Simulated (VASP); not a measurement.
Ag7Sn5: single point with PBE

System: Ag7Sn5.

```
Ag Sn
1.0
     8.32824   -0.09068    0.19413
    -0.09068    8.21693   -0.23783
     0.19413   -0.23783    8.29450
Ag Sn
14 10
Direct
  0.94666 0.70265 0.98157
  0.70775 0.77359 0.21118
  0.78743 0.90383 0.50272
  0.20110 0.97562 0.03964
  0.33619 0.96887 0.52159
  0.18248 0.59051 0.72991
  0.45760 0.19663 0.22103
  0.08516 0.86798 0.33914
  0.82039 0.51040 0.73962
  0.78012 0.04856 0.09516
  0.59051 0.57685 0.47567
  0.78931 0.41149 0.12772
  0.13441 0.27408 0.85432
  0.06148 0.90594 0.72810
  0.52665 0.40694 0.93931
  0.82919 0.12910 0.77245
  0.14000 0.43936 0.15414
  0.38073 0.35780 0.58871
  0.48547 0.07498 0.83628
  0.14612 0.19300 0.39283
  0.93020 0.59179 0.43083
  0.36912 0.68454 0.23356
  0.75107 0.23544 0.43839
  0.52984 0.72086 0.82874
```

```yaml
Program: VASP 6.6.1
Task: single point
Functional: PBE
Potentials_or_basis: VASP PAW PBE potentials, release 64 (Ag, Sn_d)
Cutoff: 400 eV
k_mesh: 1 × 1 × 1, shifted
Occupations: fermi-dirac, width 0.05 eV
Spin: no spin polarisation
Dipole_correction: no
Further_INCAR_settings: LREAL = Auto; ALGO = Normal; EDIFF = 1e-06; NBANDS = 165; ISYM = -1
```

```
Pressure      : 1.1 GPa
Largest force : 1.330 eV/Å
```

Forces in eV/Å, atoms in the order of the input:
```
Ag   0.311  0.424  0.165
Ag  -0.532 -1.210  0.144
Ag  -0.344 -0.030  0.537
Ag   0.203  0.105 -0.073
Ag   0.649 -0.241  0.343
Ag  -0.205  0.323  0.193
Ag   0.310 -0.038 -0.251
Ag  -0.173 -0.134 -0.279
Ag  -0.111 -0.540 -0.031
Ag   0.338  0.731 -0.095
Ag   0.033  0.421 -0.220
Ag   0.193  0.180  0.091
Ag  -0.128 -0.218 -0.294
Ag   0.260 -0.223 -0.018
Sn  -0.083 -0.251  0.132
Sn   0.145  0.804  0.244
Sn  -0.253 -0.374 -0.367
Sn   0.022 -0.655  0.459
Sn  -0.883 -0.440 -0.028
Sn  -0.692  0.181 -0.185
Sn   0.307 -0.362 -0.218
Sn   0.452  0.724  0.368
Sn   0.169  0.267 -0.319
Sn   0.011  0.557 -0.299
```

Stress tensor (GPa, compression positive):
```
 1.26 -0.05 -0.53
-0.05  3.17 -1.37
-0.53 -1.37 -1.01
```

Levels at points of the mesh, in eV from the Fermi level:
```csv
k point,band 145,band 146,band 147,band 148,band 149,band 150
"(0.25, 0.25, 0.25)",-0.55,-0.49,-0.07,0.07,0.33,0.71
```

Wall time 3.4 min on 1 thread of AMD EPYC 7R13 (shared host), peak memory 0.39 GiB.

Caveat: the atoms stand as in a frame of molecular dynamics; spin-orbit coupling is left out, which moves the levels of the heavy elements.
